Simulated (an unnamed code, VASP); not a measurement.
## TiAl3 in VASP and in the unnamed code

```xyz
4
Lattice="-1.8520 2.0635 4.3111 1.8520 -2.0635 4.3111 1.8520 2.0635 -4.3111" Properties=species:S:1:pos:R:3 pbc="T T T"
Ti    0.0000    0.0000    0.0000
Al    0.0000    0.0000    4.3111
Al    0.0000    2.0635    2.1556
Al    1.8520    0.0000    2.1556
```

Change from the starting cell: normal strain along x -0.0367, normal strain along y +0.0733.

Alike in both runs: task single point; functional PBE; k mesh 14 × 14 × 14; occupations gaussian, width 0.15 eV; no spin polarisation.

```csv
,VASP,unnamed code
version,VASP 6.6.1,unnamed code
potentials or method,"VASP PAW PBE potentials, release 64 (Ti_sv, Al)","scalar-relativistic, plane waves, PAW"
plane-wave cutoff (eV),520,520
valence electrons in the cell,21,21
```

The unnamed code gave:

| Property | Result |
| --- | --- |
| gap on the k mesh at the Fermi level (eV) | none |
| pressure (GPa) | -3.1 |
| traceless stress, the component that is largest in VASP (GPa) | -7.17 |
| rms of the force components (eV/Å) | 0.024 |

Problem. What did VASP give for the same quantities?

Solution. gap on the k mesh at the Fermi level (eV): none; pressure (GPa): -3.2; traceless stress, the component that is largest in VASP (GPa): -7.19; rms of the force components (eV/Å): 0.024.

Atom by atom the forces differ by 0.000 eV/Å (rms over components). A gap of «none» marks a metal or a gap that the smearing closes.

How long it took:

|  | VASP | unnamed code |
| --- | --- | --- |
| wall time | not given | 29 s |
| run on | 1 core | 2 threads |
| processor | Intel Xeon 6975P-C (Granite Rapids) | Arm Neoverse N1 |
| launch command | `mpirun -np 1 vasp_std > vasp.out` | `dft run input.yaml --threads 2 --pin off --max-ram 4096MiB --backend cpu --events-out ev --progress --plain --runs-dir out` |

Each run was timed once on a host shared with other jobs, which can slow it. A run may also have computed things that aren't shown. The unnamed code was a development build. These times show the scale of the cost.
